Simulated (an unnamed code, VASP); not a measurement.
**One calculation of CuI, two programs**

Contents of INCAR:

```
SYSTEM = CuI
ALGO = Normal
EDIFF = 1E-6
ENCUT = 520
GGA = PS
GGA_COMPAT = .False.
ISIF = 2
ISMEAR = 0
LASPH = .True.
LCHARG = .True.
LMAXMIX = 4
LNONCOLLINEAR = .True.
LORBIT = 11
LORBMOM = .True.
LREAL = .False.
LSORBIT = .True.
LVHAR = .True.
LWAVE = .False.
MAGMOM = 0 0 0 0 0 0
NBANDS = 30
NELM = 150
PREC = Accurate
SIGMA = 0.01
```

KPOINTS

```
k-points
0
Gamma
  6 6 6
  0 0 0
```

Contents of POSCAR:

```
CuI
1.0
    2.9036390817      2.9036390817      0.0000000000
   -2.9036390817      2.9036390817      0.0000000000
    0.0000000000      2.9036390817      2.9036390817
Cu I
1 1
Direct
    0.7500000000      0.2500000000      0.5000000000
    0.0000000000      0.0000000000      0.0000000000
```

Input for the unnamed code:

```yaml
crystal:
  lattice:
    - [2.9036390817, 2.9036390817, 0.0]
    - [-2.9036390817, 2.9036390817, 0.0]
    - [0.0, 2.9036390817, 2.9036390817]
  atoms:
    - { symbol: Cu, position: [0.75, 0.25, 0.5] }
    - { symbol: I, position: [0.0, 0.0, 0.0] }
kpoints:
  mp_grid: { grid: [6, 6, 6] }
scf:
  occupations: { method: fixed }
  convergence: { dr2_threshold: 1.0e-10 }
hamiltonian:
  xc: pbesol
  pseudopotentials: { kind: all_electron, lapw: { basis_error: 0.0005 } }
magnetization:
  noncollinear: true
  spin_orbit: true
output:
  forces: true
  stress: true
  eigenstates:
    kpoints:
      - [0.0, 0.0, 0.0]
      - [-0.5, -0.5, -0.5]
      - [-0.5, 0.5, 0.0]
      - [0.0, 0.0, -0.5]
      - [0.0, -0.5, -0.5]
      - [0.0, 0.5, 0.0]
      - [-0.5, 0.0, 0.0]
      - [-0.5, 0.0, -0.5]
  eigenvalues: true
```

Alike in both runs: task single point; functional PBEsol; k mesh 6 × 6 × 6; non-collinear spin, spin-orbit coupling.

|  | VASP | unnamed code |
| --- | --- | --- |
| version | VASP 6.6.1 | unnamed code |
| potentials or method | VASP PAW PBE potentials, release 64 (Cu, I), cutoff 520 eV | all-electron LAPW |
| occupations | gaussian, width 0.01 eV | fixed |

The unnamed code gave:

| Property | Result |
| --- | --- |
| pressure (GPa) | 4.1 |

Problem. What did VASP give for the same quantities?

Solution. Pressure (GPa): 4.3.

VASP's potentials were made for PBE, not for PBEsol. The unnamed code ran all-electron here, and VASP with PAW potentials.

The k mesh is coarse, so the values compare programs but aren't converged.

How long it took:

- unnamed code: 63 s of wall time on 1 thread of an Intel Xeon Platinum 8488C (Sapphire Rapids), started by `dft run input.yaml --threads 1 --pin off --max-ram 3072MiB --backend cpu --events-out ev --progress --plain --runs-dir out`.

Each time is that of a single run on a host shared with other jobs, which can slow it. A run may also have computed things that aren't shown. The unnamed code was a development build. These times show the scale of the cost.
